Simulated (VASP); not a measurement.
Here is a VASP 6.6.1 calculation.

File INCAR:

```
ALGO     = Normal         # electronic algorithm
EDIFF    = 1E-6           # SCF threshold, eV
ENCUT    = 520            # plane-wave cutoff, eV
GGA      = PE             # functional
ISIF     = 2              # what is computed and relaxed
ISMEAR   = 0              # smearing method
LASPH    = T              # aspherical terms in the spheres
LCHARG   = F              # write CHGCAR
LREAL    = F              # projectors in reciprocal space
LWAVE    = F              # write WAVECAR
NBANDS   = 25             # bands
NELM     = 80             # most SCF steps
PREC     = Accurate       # precision mode
SIGMA    = 0.1            # smearing width, eV
```

File KPOINTS:

```
k-points
0
Gamma
  4 4 8
```

POSCAR

```
AgO
1.0
    4.3351240000      0.0000000000      0.0000000000
    0.0000000000      4.6224059000      0.0000000000
    0.0000000000      0.0000000000      2.4787166300
Ag O
2 2
Direct
    0.5000000000      0.0000000000      0.8349999800
    0.0000000000      0.5000000000      0.1650000200
    0.0000000000      0.0000000000      0.0000000000
    0.5000000000      0.5000000000      0.0000000000
```

Potentials or basis: VASP PAW PBE potentials, release 64 (Ag, O).

The run is started by

```console
$ cat potpaw_PBE.64/Ag/POTCAR potpaw_PBE.64/O/POTCAR > POTCAR
$ mpirun -np 1 vasp_std > vasp.out
```

**Question.** Estimate the band gap on the k mesh.

**Answer.** Zero (bands 17 and 18 overlap by 2.34 eV).

**Question.** Estimate the pressure.

**Answer.** 10.3 GPa.

Stress tensor (GPa, compression positive):
```
-4.44  0.00  0.00
 0.00 -5.75  0.00
 0.00  0.00 41.02
```

Caveat: the k points lie up to 0.36 Å⁻¹ apart, too coarse for converged energies and pressures of a metal.

Cost: the PBE single point behind this (4 atoms in its input) took 76 s on one MPI rank of Intel Xeon 8259CL. The host was shared with other jobs.
